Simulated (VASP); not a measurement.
# Mg in VASP: single point with PBE

Aim: the single point of Mg with PBE.

Everything below comes from runs of VASP 6.6.1. Logs are shortened: lines on timing, memory, paths and dates and some standing lists are left out, and cuts for length are marked.

## 1. The cell of the first run

The cell holds a sublattice, 1 atom: a = 5.807 Å, b = 5.807 Å, c = 5.807 Å, α = 60.00°, β = 60.00°, γ = 60.00°.

## 2. Single point, PBE

Input file INCAR:

```
  ALGO = Normal
  EDIFF = 1E-6
  ENCUT = 520
  GGA = PE
  GGA_COMPAT = False
  ISIF = 2
  ISMEAR = 0
  LASPH = True
  LCHARG = False
  LREAL = False
  LWAVE = False
  NBANDS = 7
  NELM = 120
  PREC = Accurate
  SIGMA = 0.1
```

Input file KPOINTS:

```
k-points
0
Gamma
  6 6 6
```

Input file POSCAR:

```
Mg
1.0
    0.0000000000      4.1061380000      4.1061380000
    4.1061380000      0.0000000000      4.1061380000
    4.1061380000      4.1061380000      0.0000000000
Mg
1
Direct
    0.5000000000      0.5000000000      0.5000000000
```

Potentials or basis: VASP PAW PBE potentials, release 64 (Mg).

On the command line:

```sh
cat potpaw_PBE.64/Mg/POTCAR > POTCAR
mpirun -np 1 vasp_std > vasp.out
```

OUTCAR:

```text
EDIFF = 1E-6
   ENCUT = 520
   GGA = PE
   ISIF = 2
   ISMEAR = 0
   LASPH = True
   LREAL = False
   NELM = 120
   PREC = Accurate

 ion  position               nearest neighbor table
   1  0.500  0.500  0.500-

  LATTYP: Found a face centered cubic cell.
 ALAT       =     8.2122760000

  Lattice vectors:

 A1 = (   0.0000000000,   4.1061380000,   4.1061380000)
 A2 = (   4.1061380000,   0.0000000000,   4.1061380000)
 A3 = (   4.1061380000,   4.1061380000,   0.0000000000)

Analysis of symmetry for initial positions (statically):
=====================================================================
 Subroutine PRICEL returns:
 Original cell was already a primitive cell.

 Routine SETGRP: Setting up the symmetry group for a
 face centered cubic supercell.

 Subroutine GETGRP returns: Found 48 space group operations
 (whereof 48 operations were pure point group operations)
 out of a pool of 48 trial point group operations.

The static configuration has the point symmetry O_h .

Analysis of symmetry for dynamics (positions and initial velocities):
=====================================================================
 Subroutine PRICEL returns:
 Original cell was already a primitive cell.

 Routine SETGRP: Setting up the symmetry group for a
 face centered cubic supercell.

 Subroutine GETGRP returns: Found 48 space group operations
 (whereof 48 operations were pure point group operations)
 out of a pool of 48 trial point group operations.

The dynamic configuration has the point symmetry O_h .

 Subroutine INISYM returns: Found 48 space group operations
 (whereof 48 operations are pure point group operations),
 and found     1 'primitive' translations

----------------------------------------------------------------------------------------

                                     Primitive cell

  volume of cell :     138.4620

  direct lattice vectors                    reciprocal lattice vectors
     0.000000000  4.106138000  4.106138000    -0.121768923  0.121768923  0.121768923
     4.106138000  0.000000000  4.106138000     0.121768923 -0.121768923  0.121768923
     4.106138000  4.106138000  0.000000000     0.121768923  0.121768923 -0.121768923

  length of vectors
     5.806956049  5.806956049  5.806956049     0.210909961  0.210909961  0.210909961

  position of ions in fractional coordinates (direct lattice)
     0.500000000  0.500000000  0.500000000

  ion indices of the primitive-cell ions
   primitive index   ion index
                 1           1

[... 63 lines left out ...]
   LREAL  =      F    real-space projection
   EDIFFG = 0.1E-04   stopping-criterion for IOM
   NSW    =      0    number of steps for IOM
   IBRION =     -1    ionic relax: 0-MD 1-quasi-New 2-CG
   NFREE  =      0    steps in history (QN), initial steepest desc. (CG)
   ISIF   =      2    stress and relaxation
   ISYM   =      2    0-nonsym 1-usesym 2-fastsym
   POTIM  = 0.5000    time-step for ionic-motion
   TEBEG  =    0.0;   TEEND  =   0.0 temperature during run
   PSTRESS=    0.0 pullay stress
   NELECT =       2.0000    total number of electrons
   NUPDOWN=      -1.0000    fix difference up-down
   EMIN   =  10.00;   EMAX   =-10.00  energy-range for DOS
   EFERMI =   0.00;   METHOD = LEGACY
   ISMEAR =     0;   SIGMA  =   0.10  broadening in eV -4-tet -1-fermi 0-gaus
   EFERMI_NEDOS =   21; number of points for ismear=-14 and -15
   IALGO  =     38    algorithm
   IMIX   =      4    mixing-type and parameters
     AMIX     =   0.40;   BMIX     =  1.00
     AMIX_MAG =   1.60;   BMIX_MAG =  1.00
  volume/ion in A,a.u.               =     138.46       934.39
  Fermi-wavevector in a.u.,A,eV,Ry     =   0.398695  0.753425  2.162756  0.158958
  Thomas-Fermi vector in A             =   1.346401
   LORBIT       =      0    0 simple, 1 ext, 2 COOP (PROOUT), +10 PAW based schemes
   GGA     = PE    functional components
   LHFCALC =     F    Hartree Fock is set to
   AEXX    =    0.0000 exact exchange contribution
   IVDW    =     0    specifies the selected vdW correction
   LEPSILON=     F    determine dielectric tensor
   LRPA    =     F    only Hartree local field effects (RPA)
 non-spin polarized calculation
 Gauss-broadening in eV      SIGMA  =   0.10
  energy-cutoff  :      520.00
  volume of cell :      138.46
 maximum number of plane-waves:      3750
 NGX is ok and might be reduce to    48
   NGX = 21   NGY = 21   NGZ = 21

 number of electron       2.0000000 magnetization

 Free energy of the ion-electron system (eV)
  ---------------------------------------------------
  ext. energy  EPLUGINS =         0.00000000
  ---------------------------------------------------
  free energy    TOTEN  =        -0.05831599 eV

  energy without entropy =       -0.05831599  energy(sigma->0) =       -0.05831599

 E-fermi :  -2.7784     XC(G=0):  -3.7242

 val. band max:       -3.2394032196   @ k =  -0.3333   0.5000   0.1667
 cond. band min:      -1.2495407312   @ k =   0.5000   0.0000   0.0000
 fundamental gap:      1.9898624884
 Fermi energy:        -2.7783867405

 k-point     1 :       0.0000    0.0000    0.0000
  band No.  band energies     occupation
      1      -4.2041      2.00000
      2       1.3199      0.00000
      3       1.3199      0.00000
      4       1.3199      0.00000
      5       2.5491      0.00000
      6       3.7536      0.00000
      7       3.7536      0.00000
[... 141 lines left out ...]
 k-point    16 :      -0.3333    0.5000    0.1667
  band No.  band energies     occupation
      1      -3.2394      2.00000
      2      -0.7949      0.00000
      3      -0.1992      0.00000
      4       0.0184      0.00000
      5       2.5904      0.00000
      6       3.0595      0.00000
      7       4.8103      0.00000

------------------------ aborting loop because EDIFF is reached ----------------------------------------

  FORCE on cell =-STRESS in cart. coord.  units (eV):
  Direction    XX          YY          ZZ          XY          YZ          ZX
  --------------------------------------------------------------------------------------
  -------------------------------------------------------------------------------------
  Total       -0.1501026     -0.1501026     -0.1501026     -0.0000000      0.0000000      0.0000000
  in kB       -1.7368739     -1.7368739     -1.7368739     -0.0000000      0.0000000      0.0000000
  external PRESSURE =      -1.7368739 kB  Pullay stress =       0.0000000 kB

 VOLUME and BASIS-vectors are now :
 -----------------------------------------------------------------------------
  energy-cutoff  :      520.00
  volume of cell :      138.46
      direct lattice vectors                 reciprocal lattice vectors
     0.000000000  4.106138000  4.106138000    -0.121768923  0.121768923  0.121768923
     4.106138000  0.000000000  4.106138000     0.121768923 -0.121768923  0.121768923
     4.106138000  4.106138000  0.000000000     0.121768923  0.121768923 -0.121768923

 POSITION                                       TOTAL-FORCE (eV/Angst)
 -----------------------------------------------------------------------------------
      4.10614      4.10614      4.10614        -0.000000     -0.000000      0.000000
 -----------------------------------------------------------------------------------
    total drift:                                0.000000     -0.000000      0.000000

  FREE ENERGIE OF THE ION-ELECTRON SYSTEM (eV)
  ---------------------------------------------------
  free  energy   TOTEN  =        -0.0583159911 eV

  energy  without entropy=       -0.0583159910  energy(sigma->0) =       -0.05831599
```

OSZICAR:

```text
N       E                     dE             d eps       ncg     rms          rms(c)
DAV:   1     0.117211946477E+01    0.11721E+01   -0.41077E+02   224   0.151E+02
DAV:   2    -0.334290248869E-01   -0.12055E+01   -0.12055E+01   287   0.990E+00
DAV:   3    -0.581765358964E-01   -0.24748E-01   -0.24748E-01   308   0.200E+00
DAV:   4    -0.583290191892E-01   -0.15248E-03   -0.15248E-03   329   0.160E-01
DAV:   5    -0.583293690200E-01   -0.34983E-06   -0.34983E-06   329   0.770E-03    0.586E-02
DAV:   6    -0.582644427159E-01    0.64926E-04   -0.72947E-05   315   0.312E-02    0.398E-02
DAV:   7    -0.582716749517E-01   -0.72322E-05   -0.39577E-04   301   0.740E-02    0.716E-03
DAV:   8    -0.583153950968E-01   -0.43720E-04   -0.78299E-05   308   0.328E-02    0.925E-04
DAV:   9    -0.583159910502E-01   -0.59595E-06   -0.83576E-07   294   0.497E-03
   1 F= -.58315991E-01 E0= -.58315991E-01  d E =-.195348E-11
```

Run time: 25 s. Hardware: 1 thread of AMD EPYC 7R43 (Zen 3), shared host; peak memory 0.27 GiB.

Results:

```yaml
Free_energy: -0.0583 eV
Pressure: -0.2 GPa
Band_gap_on_the_k_mesh: 1.99 eV, indirect (least direct gap 2.25 eV)
```

Levels at points of the mesh, in eV from the valence-band top:
| k point | band 1 | band 2 | band 3 | band 4 | band 5 |
| --- | --- | --- | --- | --- | --- |
| (0.00, 0.00, 0.00) | -0.96 | 4.56 | 4.56 | 4.56 | 5.79 |
| (0.50, 0.00, 0.00) | -0.27 | 1.99 | 4.25 | 4.25 | 5.67 |
| (0.50, 0.50, 0.00) | -0.02 | 2.23 | 3.58 | 3.58 | 4.96 |
